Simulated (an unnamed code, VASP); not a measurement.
**Cu2NiO3: VASP beside the unnamed code**

```xyz
6
Lattice="2.7054 0.0000 0.0000 0.0000 2.7054 0.0000 0.0000 0.0000 8.1910" Properties=species:S:1:pos:R:3 pbc="T T T"
Cu    1.3527    1.3527    2.6606
Cu    1.3527    1.3527    5.5303
Ni    1.3527    1.3527    0.0000
O     0.0000    0.0000    6.8728
O     0.0000    0.0000    1.3182
O     0.0000    0.0000    4.0955
```

Change from the starting cell: species swapped into the Li3Tl2Cd type (P4/mmm, No. 123).

Alike in both runs: task single point; functional PBE; k mesh 6 × 6 × 2; occupations gaussian, width 0.1 eV; collinear spin.

|  | VASP | unnamed code |
| --- | --- | --- |
| version | VASP 6.6.1 | unnamed code |
| potentials or method | VASP PAW PBE potentials, release 64 (Cu, Ni, O) | scalar-relativistic, plane waves, PAW |
| plane-wave cutoff (eV) | 520 | 420 |
| valence electrons in the cell | 50 | 74 |

VASP gave:

| Property | Result |
| --- | --- |
| gap on the k mesh at the Fermi level (eV) | none |
| pressure (GPa) | -13.2 |
| traceless stress, the component that is largest in VASP (GPa) | -0.30 |
| rms of the force components (eV/Å) | 0.314 |
| net moment per atom (μB) | 0.26 |
| size of the moment on the site where the two differ most (μB) | 0.38 |

**Question.** Which values does the unnamed code return?

**Answer.** gap on the k mesh at the Fermi level (eV): none; pressure (GPa): -13.1; traceless stress, the component that is largest in VASP (GPa): -0.32; rms of the force components (eV/Å): 0.321; net moment per atom (μB): 0.26; size of the moment on the site where the two differ most (μB): 0.42.

Site moments also hang on the region over which each program counts them. Atom by atom the forces differ by 0.007 eV/Å (rms over components). A gap of «none» marks a metal or a gap that the smearing closes. VASP's potentials hold 50 valence electrons a cell and the unnamed code's 74, so a difference there can come from the potentials and not from the codes.

The k mesh is coarse, so the values compare programs but aren't converged.

Time and hardware:

- unnamed code: 52 s of wall time on 1 thread of an Intel Xeon at 2.5 GHz (Skylake/Cascade Lake), started by `dft run input.yaml --threads 1 --pin off --max-ram 2560MiB --backend cpu --events-out ev --progress --plain --runs-dir out`.

Each time is that of a single run on a shared host, so it is rough. A time includes anything else that the run computed. The unnamed code was a development build.
